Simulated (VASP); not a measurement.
Input of a VASP 6.6.1 run:

INCAR

```
  ALGO = Normal
  EDIFF = 1E-6
  ENCUT = 520
  GGA = RP
  GGA_COMPAT = F
  ISIF = 2
  ISMEAR = 0
  LASPH = T
  LCHARG = F
  LREAL = F
  LWAVE = F
  NBANDS = 17
  NELM = 120
  NELMDL = -8
  PREC = Accurate
  SIGMA = 0.005
```

KPOINTS

```
k-points
0
Gamma
  1 1 1
```

Contents of POSCAR:

```
H2CO2
1.0
   12.6897444414      0.0000000000      0.0000000000
    0.0000000000     13.1897444414      0.0000000000
    0.0000000000      0.0000000000     13.6897444414
O C H
2 1 2
Direct
    0.5355372600      0.4988879000      0.4356316500
    0.4986836000      0.4094148200      0.5707088200
    0.4954191900      0.4883150500      0.5271778200
    0.5247817700      0.5684804400      0.4138650300
    0.4600623300      0.5592739300      0.5565533000
```

Potentials or basis: VASP PAW PBE potentials, release 64 (O, C, H).

Command:

```console
$ cat potpaw_PBE.64/O/POTCAR potpaw_PBE.64/C/POTCAR potpaw_PBE.64/H/POTCAR > POTCAR
$ mpirun -np 1 vasp_gam > vasp.out
```

(1) What does it give for the largest force?

(2) Predict the gap between the frontier levels.

## Answers

(1) 0.963 eV/Å.

(2) 5.31 eV.

Caveat: the PAW data sets were made with another functional, which shifts forces and pressure a little.

Timing: the RPBE single point behind this (5 atoms in its input) needed 2.9 min of wall time on one MPI rank of Intel Xeon Platinum 8375C (Ice Lake). The host was shared with other jobs, which can slow a run.
